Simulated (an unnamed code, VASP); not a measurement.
One calculation of Ru, two programs

```
Ru
1.0
     0.00000    1.88340    1.88340
     1.88340    0.00000    1.88340
     1.88340    1.88340    0.00000
Ru
1
Direct
  0.00000 0.00000 0.00000
```

Alike in both runs: task single point; functional PBEsol; k mesh 18 × 18 × 18; occupations gaussian, width 0.1 eV; no spin polarisation.

```csv
,VASP,unnamed code
version,VASP 6.6.1,unnamed code
potentials or method,"VASP PAW PBE potentials, release 64 (Ru_pv)","scalar-relativistic, plane waves, PAW"
plane-wave cutoff (eV),520,420
valence electrons in the cell,14,16
```

|  | VASP | unnamed code | unnamed code less VASP |
| --- | --- | --- | --- |
| gap on the k mesh at the Fermi level (eV) | none | none | - |
| pressure (GPa) | 0.3 | 0.4 | +0.05 |

VASP's potentials were made for PBE, not for PBEsol. A gap of «none» marks a metal or a gap that the smearing closes. VASP's potentials hold 14 valence electrons a cell and the unnamed code's 16, so a difference there can come from the potentials and not from the codes.

Time and hardware:

|  | VASP | unnamed code |
| --- | --- | --- |
| wall time | not given | 4.1 s |
| run on | 1 core | 1 thread |
| processor | Intel Xeon 6975P-C (Granite Rapids) | not recorded |
| launch command | `mpirun -np 1 vasp_std > vasp.out` | `dft run input.yaml --threads 1 --pin off --max-ram 1331MiB --backend cpu --events-out ev --progress --plain --runs-dir out` |

Each time is that of a single run on a host shared with other jobs, which can slow it. A time includes anything else that the run computed. The unnamed code was a development build.
